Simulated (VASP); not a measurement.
# Zr4Ge3 (P6/mmm) in VASP: single point with PBE

Aim: the single point of Zr4Ge3 with PBE.

Program: VASP 6.6.1. These are calculated values, not measurements. Logs are shortened: lines on timing, memory, paths and dates and some standing lists are left out, and cuts for length are marked.

## 1. The cell of the first run

Symmetry: P6/mmm, No. 191, hexagonal system. Conventional cell: a = 5.530 Å, b = 5.530 Å, c = 5.108 Å, α = 90.00°, β = 90.00°, γ = 120.00°. Within 3.5 Å of Zr (site symmetry 6mm) lie 8 Zr at 2.48 to 3.42 Å and 6 Ge at 3.06 Å. Zr (site symmetry -6m2) has 6 Ge at 3.01 Å and 9 Zr at 3.19 to 3.42 Å within 4.0 Å. Within 3.6 Å of Ge (site symmetry mmm) lie 4 Ge at 2.76 Å and 8 Zr at 3.01 to 3.06 Å.

## 2. Single point, PBE

Input file INCAR:

```
SYSTEM = Zr4Ge3
PREC     = Accurate       ! precision mode
ENCUT    = 620            ! plane-wave cutoff, eV
EDIFF    = 1E-6           ! SCF threshold, eV
ISMEAR   = 0              ! smearing method
SIGMA    = 0.1            ! smearing width, eV
LREAL    = .False.        ! projectors in reciprocal space
LASPH    = .True.         ! aspherical terms in the spheres
NELM     = 300            ! most SCF steps
ALGO     = All            ! electronic algorithm
ISIF     = 2              ! what is computed and relaxed
LWAVE    = .False.        ! write WAVECAR
LCHARG   = .True.         ! write CHGCAR
GGA      = PE             ! functional
LVHAR    = .True.       
NBANDS   = 54             ! bands
GGA_COMPAT= .False.      
ISEARCH  = 1            
KPAR     = 4
```

Input file KPOINTS:

```
regular mesh
0
Gamma
  12 12 8
  0 0 0
```

Input file POSCAR:

```
Zr4Ge3
1.0
    5.5295296378      0.0000000000      0.0000000000
   -2.7647648189      4.7887131373      0.0000000000
    0.0000000000      0.0000000000      5.1075924022
Zr Ge
4 3
Direct
    0.0000000000      0.0000000000      0.2573146280
    0.0000000000      0.0000000000      0.7426853720
    0.3333333333      0.6666666667      0.5000000000
    0.6666666667      0.3333333333      0.5000000000
    0.5000000000      0.0000000000      0.0000000000
    0.0000000000      0.5000000000      0.0000000000
    0.5000000000      0.5000000000      0.0000000000
```

Potentials or basis: VASP PAW PBE potentials, release 64 (Zr_sv, Ge_d).

Command:

```bash
cat potpaw_PBE.64/Zr_sv/POTCAR potpaw_PBE.64/Ge_d/POTCAR > POTCAR
mpirun -np 4 vasp_std > vasp.out
```

OUTCAR:

```text
SYSTEM = Zr4Ge3
   PREC = Accurate
   ENCUT = 620
   EDIFF = 1E-6
   ISMEAR = 0
   LREAL = .False.
   LASPH = .True.
   NELM = 300
   ISIF = 2
   GGA = PE

 ion  position               nearest neighbor table
   1  0.000  0.000  0.257-   2 2.48   2 2.63   7 3.06   6 3.06   6 3.06   7 3.06   5 3.06   5 3.06
                             4 3.42   3 3.42   4 3.42   3 3.42   4 3.42   3 3.42
   2  0.000  0.000  0.743-   1 2.48   1 2.63   6 3.06   7 3.06   6 3.06   7 3.06   5 3.06   5 3.06
                             3 3.42   4 3.42   4 3.42   3 3.42   4 3.42   3 3.42
   3  0.333  0.667  0.500-   5 3.01   5 3.01   6 3.01   6 3.01   7 3.01   7 3.01   4 3.19   4 3.19
                             4 3.19   1 3.42   2 3.42   2 3.42   1 3.42   2 3.42   1 3.42
   4  0.667  0.333  0.500-   5 3.01   5 3.01   6 3.01   6 3.01   7 3.01   7 3.01   3 3.19   3 3.19
                             3 3.19   1 3.42   2 3.42   1 3.42   2 3.42   1 3.42   2 3.42
   5  0.500  0.000  0.000-   6 2.76   7 2.76   7 2.76   6 2.76   3 3.01   4 3.01   3 3.01   4 3.01
                             1 3.06   1 3.06   2 3.06   2 3.06
   6  0.000  0.500  0.000-   5 2.76   5 2.76   7 2.76   7 2.76   3 3.01   4 3.01   3 3.01   4 3.01
                             1 3.06   2 3.06   1 3.06   2 3.06
   7  0.500  0.500  0.000-   5 2.76   5 2.76   6 2.76   6 2.76   3 3.01   4 3.01   3 3.01   4 3.01
                             1 3.06   2 3.06   1 3.06   2 3.06

  LATTYP: Found a hexagonal cell.
 ALAT       =     5.5295296378
 C/A-ratio  =     0.9236938287

  Lattice vectors:

 A1 = (   5.5295296378,   0.0000000000,   0.0000000000)
 A2 = (  -2.7647648189,   4.7887131373,   0.0000000000)
 A3 = (   0.0000000000,   0.0000000000,   5.1075924022)

Analysis of symmetry for initial positions (statically):
=====================================================================
 Subroutine PRICEL returns:
 Original cell was already a primitive cell.

 Routine SETGRP: Setting up the symmetry group for a
 hexagonal supercell.

 Subroutine GETGRP returns: Found 24 space group operations
 (whereof 24 operations were pure point group operations)
 out of a pool of 24 trial point group operations.

The static configuration has the point symmetry D_6h.

Analysis of symmetry for dynamics (positions and initial velocities):
=====================================================================
 Subroutine PRICEL returns:
 Original cell was already a primitive cell.

 Routine SETGRP: Setting up the symmetry group for a
 hexagonal supercell.

[... 119 lines left out ...]
   NFREE  =      0    steps in history (QN), initial steepest desc. (CG)
   ISIF   =      2    stress and relaxation
   ISYM   =      2    0-nonsym 1-usesym 2-fastsym
   POTIM  = 0.5000    time-step for ionic-motion
   TEBEG  =    0.0;   TEEND  =   0.0 temperature during run
   PSTRESS=    0.0 pullay stress
   NELECT =      90.0000    total number of electrons
   NUPDOWN=      -1.0000    fix difference up-down
   EMIN   =  10.00;   EMAX   =-10.00  energy-range for DOS
   EFERMI =   0.00;   METHOD = LEGACY
   ISMEAR =     0;   SIGMA  =   0.10  broadening in eV -4-tet -1-fermi 0-gaus
   EFERMI_NEDOS =   21; number of points for ismear=-14 and -15
   IALGO  =     58    algorithm
   IMIX   =      4    mixing-type and parameters
     AMIX     =   0.40;   BMIX     =  1.00
     AMIX_MAG =   1.60;   BMIX_MAG =  1.00
  volume/ion in A,a.u.               =      19.32       130.38
  Fermi-wavevector in a.u.,A,eV,Ry     =   1.429271  2.700931 27.794194  2.042816
  Thomas-Fermi vector in A             =   2.549243
   LORBIT       =      0    0 simple, 1 ext, 2 COOP (PROOUT), +10 PAW based schemes
   GGA     = PE    functional components
   LHFCALC =     F    Hartree Fock is set to
   AEXX    =    0.0000 exact exchange contribution
   IVDW    =     0    specifies the selected vdW correction
   LEPSILON=     F    determine dielectric tensor
   LRPA    =     F    only Hartree local field effects (RPA)
 non-spin polarized calculation
 Gauss-broadening in eV      SIGMA  =   0.10
  energy-cutoff  :      620.00
  volume of cell :      135.25
 maximum number of plane-waves:      4791
 NGX is ok and might be reduce to    48

 number of electron      89.9999995 magnetization

 Free energy of the ion-electron system (eV)
  ---------------------------------------------------
  ext. energy  EPLUGINS =         0.00000000
  ---------------------------------------------------
  free energy    TOTEN  =       -50.71112374 eV

  energy without entropy =      -50.69140475  energy(sigma->0) =      -50.70126425

 E-fermi :   9.5464     XC(G=0): -11.6379

 val. band max:        9.5445631188   @ k =   0.2500   0.1667   0.5000
 cond. band min:       9.5504409803   @ k =   0.2500   0.0833   0.1250
 fundamental gap:      0.0058778615
 Fermi energy:         9.5463581850

 k-point     1 :       0.0000    0.0000    0.0000
  band No.  band energies     occupation
      1     -39.6987      2.00000
      2     -39.6238      2.00000
      3     -39.3585      2.00000
      4     -38.8253      2.00000
      5     -18.8203      2.00000
      6     -17.8752      2.00000
[... 1357 lines left out ...]
     53      12.5196      0.00000
     54      12.9878      0.00000

 [... further k-points ...]

------------------------ aborting loop because EDIFF is reached ----------------------------------------

  FORCE on cell =-STRESS in cart. coord.  units (eV):
  Direction    XX          YY          ZZ          XY          YZ          ZX
  --------------------------------------------------------------------------------------
  -------------------------------------------------------------------------------------
  Total        0.1044000      0.1044000      0.1985218      0.0000000      0.0000000      0.0000000
  in kB        1.2367667      1.2367667      2.3517743      0.0000000      0.0000000      0.0000000
  external PRESSURE =       1.6084359 kB  Pullay stress =       0.0000000 kB

 VOLUME and BASIS-vectors are now :
 -----------------------------------------------------------------------------
  energy-cutoff  :      620.00
  volume of cell :      135.25
      direct lattice vectors                 reciprocal lattice vectors
     5.529529638  0.000000000  0.000000000     0.180847209  0.104412185  0.000000000
    -2.764764819  4.788713137  0.000000000     0.000000000  0.208824369  0.000000000
     0.000000000  0.000000000  5.107592402     0.000000000  0.000000000  0.195786962

 POSITION                                       TOTAL-FORCE (eV/Angst)
 -----------------------------------------------------------------------------------
      0.00000      0.00000      1.31426         0.000000     -0.000000     -0.016399
      0.00000      0.00000      3.79333         0.000000      0.000000      0.016399
     -0.00000      3.19248      2.55380        -0.000000      0.000000      0.000000
      2.76476      1.59624      2.55380         0.000000     -0.000000      0.000000
      2.76476      0.00000      0.00000         0.000000      0.000000      0.000000
     -1.38238      2.39436      0.00000         0.000000      0.000000      0.000000
      1.38238      2.39436      0.00000         0.000000      0.000000      0.000000
 -----------------------------------------------------------------------------------
    total drift:                               -0.000000      0.000000      0.000000

  FREE ENERGIE OF THE ION-ELECTRON SYSTEM (eV)
  ---------------------------------------------------
  free  energy   TOTEN  =       -50.7111237435 eV

  energy  without entropy=      -50.6914050597  energy(sigma->0) =      -50.70126440
```

OSZICAR:

```text
N       E                     dE             d eps       ncg     rms           ort
DAV:   1     0.145987069777E+04    0.14599E+04   -0.46300E+04  5130   0.425E+03
DAV:   2     0.238431285750E+03   -0.12214E+04   -0.11767E+04  5130   0.119E+03
DAV:   3    -0.155502846947E+02   -0.25398E+03   -0.24604E+03  5130   0.302E+02
DAV:   4    -0.506752513611E+02   -0.35125E+02   -0.34278E+02  5130   0.981E+01
DAV:   5    -0.528470336051E+02   -0.21718E+01   -0.21590E+01  5130   0.225E+01
SDA:   6    -0.468624170125E+02    0.59846E+01   -0.21590E+01  5130   0.194E+02   0.000E+00
CGA:   7    -0.499636317879E+02   -0.31012E+01   -0.30948E+01  5130   0.189E+01   0.150E-01
CGA:   8    -0.504618758254E+02   -0.49824E+00   -0.50013E+00  5130   0.546E+00  -0.202E-01
CGA:   9    -0.505999212293E+02   -0.13805E+00   -0.13805E+00  5130   0.199E+00   0.996E-04
CGA:  10    -0.506569929459E+02   -0.57072E-01   -0.57111E-01  5130   0.861E-01  -0.454E-03
CGA:  11    -0.506875905282E+02   -0.30598E-01   -0.30673E-01  5130   0.412E-01  -0.541E-03
CGA:  12    -0.507004674859E+02   -0.12877E-01   -0.12879E-01  5130   0.167E-01  -0.265E-04
[... 15 lines left out ...]
CGA:  28    -0.507111183597E+02   -0.28876E-05   -0.29137E-05  5130   0.357E-05  -0.195E-06
CGA:  29    -0.507111203190E+02   -0.19593E-05   -0.20566E-05  5130   0.326E-05  -0.531E-06
 trl  30    -0.507111218619E+02   -0.15429E-05   -0.15818E-05  5130   0.277E-05  -0.592E-06
CGA:  31    -0.507111218877E+02   -0.15687E-05   -0.15818E-05  5130   0.227E-05  -0.207E-06
CGA:  32    -0.507111230214E+02   -0.11337E-05   -0.11404E-05  5130   0.159E-05  -0.711E-07
CGA:  33    -0.507111237435E+02   -0.72208E-06   -0.72104E-06  5130   0.102E-05   0.104E-06
   1 F= -.50711124E+02 E0= -.50701264E+02  d E =-.197187E-01
```

stdout:

```text
POSCAR found type information on POSCAR ZrGe
 POSCAR found :  2 types and       7 ions
 scaLAPACK will be used
 LDA part: xc-table for (Slater+PW92), standard interpolation
 POSCAR, INCAR and KPOINTS ok, starting setup
 FFT: planning ... GRIDC
 FFT: planning ... GRID_SOFT
 FFT: planning ... GRID
[... 53 lines left out ...]
 trl  30    -0.507111218619E+02   -0.15429E-05   -0.15818E-05  5130   0.277E-05  -0.592E-06
 gam= 0.696 g(H,U,f)=  0.213E-05 0.124E-06 0.105E-07 ort(H,U,f) =-0.119E-06-0.855E-07-0.299E-08
 gam= 0.696 trial= 0.898  step=  1.0751 mean=  0.8978
 gam= 0.704 g(H,U,f)=  0.149E-05 0.914E-07 0.978E-08 ort(H,U,f) =-0.509E-07-0.138E-07-0.635E-08
 gam= 0.704 trial= 0.916  step=  0.9337 mean=  0.9155
 gam= 0.640 g(H,U,f)=  0.982E-06 0.346E-07 0.299E-08 ort(H,U,f) = 0.113E-06-0.845E-08-0.398E-09
 gam= 0.640 trial= 0.917  step=  1.1745 mean=  0.9173
 final diagonalization occupied
```

Wall time 4.5 min (4 MPI ranks of Intel Xeon 6975P-C (Granite Rapids), shared host); peak memory 1.5 GiB.

Results:

```
Free energy            : -50.7111 eV
Pressure               : 0.2 GPa
Largest force          : 0.016 eV/Å
Band gap on the k mesh : zero (bands 45 and 46 overlap by 1.49 eV)
```

Forces on the atoms (eV/Å):
```
Zr   0.000  0.000 -0.016
Zr   0.000  0.000  0.016
Zr   0.000  0.000  0.000
Zr   0.000  0.000  0.000
Ge   0.000  0.000  0.000
Ge   0.000  0.000  0.000
Ge   0.000  0.000  0.000
```

Levels at points of the mesh, in eV from the Fermi level:
| k point | band 42 | band 43 | band 44 | band 45 | band 46 | band 47 | band 48 | band 49 |
| --- | --- | --- | --- | --- | --- | --- | --- | --- |
| (0.00, 0.00, 0.00) | -2.07 | -1.96 | -1.96 | 0.71 | 0.71 | 1.00 | 1.00 | 1.38 |
| (0.50, 0.00, 0.00) | -2.07 | -1.87 | -1.28 | -0.69 | -0.29 | 0.58 | 0.63 | 1.50 |
| (0.00, 0.00, 0.50) | -1.53 | -1.48 | 0.21 | 1.02 | 1.02 | 1.23 | 1.24 | 1.51 |
| (0.50, 0.00, 0.50) | -1.09 | -1.03 | -0.61 | -0.36 | -0.32 | 0.06 | 0.83 | 1.15 |
